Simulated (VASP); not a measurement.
# Ta (Im-3m) in VASP: relaxation of cell and atoms with r2SCAN

Aim: the relaxation of cell and atoms of Ta with r2SCAN.

All numbers are computed with VASP 6.6.1; they aren't measurements. Logs are shortened: lines on timing, memory, paths and dates and some standing lists are left out, and cuts for length are marked.

## (1) The cell of the first run

The structure is cubic, space group Im-3m (No. 229). The conventional cell has a = 3.303 Å, b = 3.303 Å, c = 3.303 Å, α = 90.00°, β = 90.00°, γ = 90.00°. Within 3.8 Å of Ta (site symmetry m-3m) lie 14 Ta at 2.86 to 3.30 Å.

## (2) Relaxation of cell and atoms, r2SCAN

Input file POSCAR:

```
Ta
1.0
   -1.6514654769      1.6514654769      1.6514654769
    1.6514654769     -1.6514654769      1.6514654769
    1.6514654769      1.6514654769     -1.6514654769
Ta
1
Direct
    0.0000000000      0.0000000000      0.0000000000
```

Input file INCAR.step1:

```
SYSTEM = Ta
ALGO     = Normal         ! electronic algorithm
EDIFF    = 1E-5           ! SCF threshold, eV
EDIFFG   = -0.005         ! ionic threshold
ENCUT    = 550            ! plane-wave cutoff, eV
GGA      = PE             ! functional
GGA_COMPAT= .False.      
IBRION   = 2              ! ionic algorithm
ISIF     = 3              ! what is computed and relaxed
ISMEAR   = -1             ! smearing method
LASPH    = .True.         ! aspherical terms in the spheres
LCHARG   = .False.        ! write CHGCAR
LREAL    = .False.        ! projectors in reciprocal space
LWAVE    = .True.         ! write WAVECAR
NELM     = 120            ! most SCF steps
NELMIN   = 4            
NSW      = 100            ! ionic steps
PREC     = Accurate       ! precision mode
SIGMA    = 0.15           ! smearing width, eV
```

Input file INCAR.step2:

```
SYSTEM = Ta
ALGO     = Normal         ! electronic algorithm
EDIFF    = 1E-7           ! SCF threshold, eV
EDIFFG   = -0.001         ! ionic threshold
ENCUT    = 550            ! plane-wave cutoff, eV
GGA_COMPAT= .False.      
IBRION   = 2              ! ionic algorithm
ISIF     = 3              ! what is computed and relaxed
ISMEAR   = -1             ! smearing method
ISTART   = 1            
LASPH    = .True.         ! aspherical terms in the spheres
LCHARG   = .False.        ! write CHGCAR
LMIXTAU  = .True.       
LREAL    = .False.        ! projectors in reciprocal space
LWAVE    = .False.        ! write WAVECAR
METAGGA  = R2SCAN         ! meta-GGA
NELM     = 120            ! most SCF steps
NELMIN   = 4            
NSW      = 80             ! ionic steps
PREC     = Accurate       ! precision mode
SIGMA    = 0.15           ! smearing width, eV
```

Input file KPOINTS:

```
k-points
0
Gamma
  16 16 16
  0 0 0
```

Potentials or basis: VASP PAW PBE potentials, release 64 (Ta_pv).

Started as:

```sh
> cat potpaw_PBE.64/Ta_pv/POTCAR > POTCAR
> cp INCAR.step1 INCAR
> mpirun -np 1 vasp_std > vasp.out
> cp INCAR.step2 INCAR
> mpirun -np 1 vasp_std > vasp.out
```

OUTCAR:

```text
SYSTEM = Ta
   EDIFF = 1E-7
   EDIFFG = -0.001
   ENCUT = 550
   IBRION = 2
   ISIF = 3
   ISMEAR = -1
   ISTART = 1
   LASPH = .True.
   LREAL = .False.
   METAGGA = R2SCAN
   NELM = 120
   NELMIN = 4
   NSW = 80
   PREC = Accurate

 ion  position               nearest neighbor table
   1  0.000  0.000  0.000-

  LATTYP: Found a body centered cubic cell.
 ALAT       =     3.3029309538

  Lattice vectors:

 A1 = (  -1.6514654769,   1.6514654769,   1.6514654769)
 A2 = (   1.6514654769,  -1.6514654769,   1.6514654769)
 A3 = (   1.6514654769,   1.6514654769,  -1.6514654769)

Analysis of symmetry for initial positions (statically):
=====================================================================
 Subroutine PRICEL returns:
 Original cell was already a primitive cell.

 Routine SETGRP: Setting up the symmetry group for a
 body centered cubic supercell.

 Subroutine GETGRP returns: Found 48 space group operations
 (whereof 48 operations were pure point group operations)
 out of a pool of 48 trial point group operations.

The static configuration has the point symmetry O_h .

Analysis of symmetry for dynamics (positions and initial velocities):
=====================================================================
 Subroutine PRICEL returns:
 Original cell was already a primitive cell.

 Routine SETGRP: Setting up the symmetry group for a
 body centered cubic supercell.

 Subroutine GETGRP returns: Found 48 space group operations
 (whereof 48 operations were pure point group operations)
 out of a pool of 48 trial point group operations.

The dynamic configuration has the point symmetry O_h .

 Subroutine INISYM returns: Found 48 space group operations
 (whereof 48 operations are pure point group operations),
 and found     1 'primitive' translations

----------------------------------------------------------------------------------------

                                     Primitive cell

  volume of cell :      18.0164

  direct lattice vectors                    reciprocal lattice vectors
    -1.651465477  1.651465477  1.651465477     0.000000000  0.302761400  0.302761400
     1.651465477 -1.651465477  1.651465477     0.302761400  0.000000000  0.302761400
     1.651465477  1.651465477 -1.651465477     0.302761400  0.302761400  0.000000000

  length of vectors
     2.860422113  2.860422113  2.860422113     0.428169278  0.428169278  0.428169278

  position of ions in fractional coordinates (direct lattice)
     0.000000000  0.000000000  0.000000000

  ion indices of the primitive-cell ions
   primitive index   ion index
                 1           1

----------------------------------------------------------------------------------------

 KPOINTS: k-points

Automatic generation of k-mesh.
 Grid dimensions read from file:
 generate k-points for:   16   16   16

 Generating k-lattice:

  Cartesian coordinates                     Fractional coordinates (reciprocal lattice)
     0.000000000  0.018922588  0.018922588     0.062500000  0.000000000  0.000000000
     0.018922588  0.000000000  0.018922588     0.000000000  0.062500000  0.000000000
     0.018922588  0.018922588  0.000000000     0.000000000  0.000000000  0.062500000

  Length of vectors
     0.026760580  0.026760580  0.026760580

  Shift w.r.t. Gamma in fractional coordinates (k-lattice)
     0.000000000  0.000000000  0.000000000

 Subroutine IBZKPT returns following result:
 ===========================================

 Found    145 irreducible k-points:

 Following reciprocal coordinates:
            Coordinates               Weight
  0.000000  0.000000  0.000000      1.000000
  0.062500  0.000000  0.000000     12.000000
  0.125000  0.000000  0.000000     12.000000
  0.187500  0.000000  0.000000     12.000000
  0.250000  0.000000  0.000000     12.000000
  0.312500  0.000000  0.000000     12.000000
[... 16 lines left out ...]
  0.187500  0.187500  0.000000     24.000000
  0.250000  0.187500 -0.000000     48.000000
 [... further k-points ...]
   k-points           NKPTS =    145   k-points in BZ     NKDIM =    145   number of bands    NBANDS=      9
   number of dos      NEDOS =    301   number of ions     NIONS =      1
   total plane-waves  NPLWV =  13824
   dimension x,y,z NGX =    24 NGY =   24 NGZ =   24
   dimension x,y,z NGXF=    48 NGYF=   48 NGZF=   48
   ions per type =               1
   NGX,Y,Z   is equivalent  to a cutoff of  13.95, 13.95, 13.95 a.u.
   NGXF,Y,Z  is equivalent  to a cutoff of  27.90, 27.90, 27.90 a.u.
 SYSTEM =  Ta
   PREC   = accura    normal or accurate (medium, high low for compatibility)
   ISTART =      1    job   : 0-new  1-cont  2-samecut
   ICHARG =      0    charge: 1-file 2-atom 10-const
   ISPIN  =      1    spin polarized calculation?
   LNONCOLLINEAR =      F non collinear calculations
   LSORBIT =      F    spin-orbit coupling
   LASPH  =      T    aspherical Exc in radial PAW
   ENCUT  =  550.0 eV  40.42 Ry    6.36 a.u.   5.47  5.47  5.47*2*pi/ulx,y,z
   NELM   =    120;   NELMIN=  4; NELMDL=  0     # of ELM steps
   EDIFF  = 0.1E-06   stopping-criterion for ELM
   LREAL  =      F    real-space projection
   EDIFFG = -.1E-02   stopping-criterion for IOM
   NSW    =     80    number of steps for IOM
   IBRION =      2    ionic relax: 0-MD 1-quasi-New 2-CG
   NFREE  =      1    steps in history (QN), initial steepest desc. (CG)
   ISIF   =      3    stress and relaxation
   ISYM   =      2    0-nonsym 1-usesym 2-fastsym
   POTIM  = 0.5000    time-step for ionic-motion
   TEBEG  =    0.0;   TEEND  =   0.0 temperature during run
   PSTRESS=    0.0 pullay stress
   NELECT =      11.0000    total number of electrons
   NUPDOWN=      -1.0000    fix difference up-down
   EMIN   =  10.00;   EMAX   =-10.00  energy-range for DOS
   EFERMI =   0.00;   METHOD = LEGACY
   ISMEAR =    -1;   SIGMA  =   0.15  broadening in eV -4-tet -1-fermi 0-gaus
   EFERMI_NEDOS =   21; number of points for ismear=-14 and -15
   IALGO  =     38    algorithm
   IMIX   =      4    mixing-type and parameters
     AMIX     =   0.40;   BMIX     =  1.00
     AMIX_MAG =   1.60;   BMIX_MAG =  1.00
  volume/ion in A,a.u.               =      18.02       121.58
  Fermi-wavevector in a.u.,A,eV,Ry     =   1.388832  2.624511 26.243638  1.928853
  Thomas-Fermi vector in A             =   2.512920
   LORBIT       =      0    0 simple, 1 ext, 2 COOP (PROOUT), +10 PAW based schemes
   METAGGA = R2SCAN    functional components
   LHFCALC =     F    Hartree Fock is set to
   AEXX    =    0.0000 exact exchange contribution
   IVDW    =     0    specifies the selected vdW correction
   LEPSILON=     F    determine dielectric tensor
   LRPA    =     F    only Hartree local field effects (RPA)
 conjugate gradient relaxation of ions
 non-spin polarized calculation
  energy-cutoff  :      550.00
  volume of cell :       18.02
 maximum number of plane-waves:       543
 NGX is ok and might be reduce to    24

--------------------------------------- Ionic step        1  -------------------------------------------

 number of electron      11.0000002 magnetization

 Free energy of the ion-electron system (eV)
  ---------------------------------------------------
  ext. energy  EPLUGINS =         0.00000000
  ---------------------------------------------------
  free energy    TOTEN  =       -48.62517436 eV

  energy without entropy =      -48.53387959  energy(sigma->0) =      -48.57952698

------------------------ aborting loop because EDIFF is reached ----------------------------------------

  FORCE on cell =-STRESS in cart. coord.  units (eV):
  Direction    XX          YY          ZZ          XY          YZ          ZX
  --------------------------------------------------------------------------------------
  -------------------------------------------------------------------------------------
  Total        0.1693322      0.1693322      0.1693322     -0.0000000      0.0000000      0.0000000
  in kB       15.0584936     15.0584936     15.0584936     -0.0000000      0.0000000      0.0000000
  external PRESSURE =      15.0584936 kB  Pullay stress =       0.0000000 kB

 VOLUME and BASIS-vectors are now :
 -----------------------------------------------------------------------------
  energy-cutoff  :      550.00
  volume of cell :       18.02
      direct lattice vectors                 reciprocal lattice vectors
    -1.651465477  1.651465477  1.651465477     0.000000000  0.302761400  0.302761400
     1.651465477 -1.651465477  1.651465477     0.302761400  0.000000000  0.302761400
     1.651465477  1.651465477 -1.651465477     0.302761400  0.302761400  0.000000000
[... 36 lines left out ...]
 POSITION                                       TOTAL-FORCE (eV/Angst)
 -----------------------------------------------------------------------------------
      0.00000      0.00000      3.32991        -0.000000     -0.000000      0.000000
 -----------------------------------------------------------------------------------
    total drift:                               -0.000000      0.000000      0.000000

  FREE ENERGIE OF THE ION-ELECTRON SYSTEM (eV)
  ---------------------------------------------------
  free  energy   TOTEN  =       -48.6224401575 eV

  energy  without entropy=      -48.5294668440  energy(sigma->0) =      -48.57595350

--------------------------------------- Ionic step        3  -------------------------------------------

 number of electron      11.0000001 magnetization

 Free energy of the ion-electron system (eV)
  ---------------------------------------------------
  ext. energy  EPLUGINS =         0.00000000
  ---------------------------------------------------
  free energy    TOTEN  =       -48.62578196 eV

  energy without entropy =      -48.53400595  energy(sigma->0) =      -48.57989395

 E-fermi :   5.2876     XC(G=0): -13.7272

 val. band max:        5.2683277406   @ k =  -0.3125   0.4375   0.1250
 cond. band min:       5.2914963638   @ k =   0.5000   0.5000   0.1875
 fundamental gap:      0.0231686231
 Fermi energy:         5.2876195257

 k-point     1 :       0.0000    0.0000    0.0000
  band No.  band energies     occupation
      1     -28.9864      2.00000
      2     -28.9864      2.00000
      3     -28.9864      2.00000
      4      -3.0364      2.00000
      5       6.1060      0.00850
      6       6.1060      0.00850
      7       6.1060      0.00850
      8       9.5702      0.00000
      9       9.5702      0.00000

 k-point     2 :       0.0625    0.0000    0.0000
  band No.  band energies     occupation
      1     -29.0364      2.00000
      2     -29.0016      2.00000
      3     -28.9867      2.00000
      4      -2.8556      2.00000
      5       5.9865      0.01877
      6       6.0689      0.01088
      7       6.2815      0.00265
      8       9.3765      0.00000
      9       9.5691      0.00000
[... 253 lines left out ...]
 k-point    24 :       0.2500    0.1875   -0.0000
  band No.  band energies     occupation
      1     -29.9352      2.00000
      2     -29.3773      2.00000
      3     -29.0899      2.00000
      4       1.3889      2.00000
      5       3.9802      1.99967
      6       4.6264      1.97594
      7       8.8482      0.00000
      8      10.4293      0.00000
      9      12.2294      0.00000

 [... further k-points ...]

------------------------ aborting loop because EDIFF is reached ----------------------------------------

  FORCE on cell =-STRESS in cart. coord.  units (eV):
  Direction    XX          YY          ZZ          XY          YZ          ZX
  --------------------------------------------------------------------------------------
  -------------------------------------------------------------------------------------
  Total        0.0003917      0.0003917      0.0003917      0.0000000      0.0000000     -0.0000000
  in kB        0.0345766      0.0345766      0.0345766      0.0000000      0.0000000     -0.0000000
  external PRESSURE =       0.0345766 kB  Pullay stress =       0.0000000 kB

 VOLUME and BASIS-vectors are now :
 -----------------------------------------------------------------------------
  energy-cutoff  :      550.00
  volume of cell :       18.15
      direct lattice vectors                 reciprocal lattice vectors
    -1.655486516  1.655486516  1.655486516     0.000000000  0.302026018  0.302026018
     1.655486516 -1.655486516  1.655486516     0.302026018  0.000000000  0.302026018
     1.655486516  1.655486516 -1.655486516     0.302026018  0.302026018  0.000000000

 POSITION                                       TOTAL-FORCE (eV/Angst)
 -----------------------------------------------------------------------------------
      0.00000      0.00000     -0.00000         0.000000      0.000000     -0.000000
 -----------------------------------------------------------------------------------
    total drift:                                0.000000      0.000000      0.000000

  FREE ENERGIE OF THE ION-ELECTRON SYSTEM (eV)
  ---------------------------------------------------
  free  energy   TOTEN  =       -48.6257819576 eV

  energy  without entropy=      -48.5340059479  energy(sigma->0) =      -48.57989395

 reached required accuracy - stopping structural energy minimisation
```

Wall time 3.2 min (1 thread of Intel Xeon (Emerald Rapids), shared host); peak memory 0.17 GiB.

What came out:

| Item | Value |
| --- | --- |
| Free energy | -48.6258 eV |
| Relaxed volume | 18.15 Å³/atom |
| Relaxed cell | a = 2.867 Å, b = 2.867 Å, c = 2.867 Å, α = 109.47°, β = 109.47°, γ = 109.47° |
| Space group after relaxing (to 0.1 Å) | Im-3m (No. 229) |
| Energy gained by relaxing | 0.6 meV/atom |
| Ionic steps | 3 |
| Pressure after relaxing | 0.0 GPa |
| Band gap on the k mesh | zero (an odd number of electrons rules out a gap without spin polarisation) |

Step by step:
```tsv
step	energy change (eV)	largest force (eV/Å)	pressure (GPa)	volume (Å³)
1	0.0000	0.0000	1.51	18.02
2	0.0027	0.0000	-3.36	18.46
3	-0.0006	0.0000	0.00	18.15
```

Final structure:
```cif
data_structure
_symmetry_space_group_name_H-M 'P 1'
_symmetry_Int_Tables_number 1
_cell_length_a 2.8674
_cell_length_b 2.8674
_cell_length_c 2.8674
_cell_angle_alpha 109.471
_cell_angle_beta 109.471
_cell_angle_gamma 109.471
_cell_volume 18.15
loop_
_atom_site_label
_atom_site_type_symbol
_atom_site_fract_x
_atom_site_fract_y
_atom_site_fract_z
_atom_site_occupancy
Ta1 Ta 0.00000 0.00000 0.00000 1
```

Caveat: the PAW data sets were made with another functional, which shifts forces and pressure a little; spin-orbit coupling is left out, which moves the levels of the heavy elements.

The gap in the log of VASP goes by the Fermi energy; the results here count the filled bands.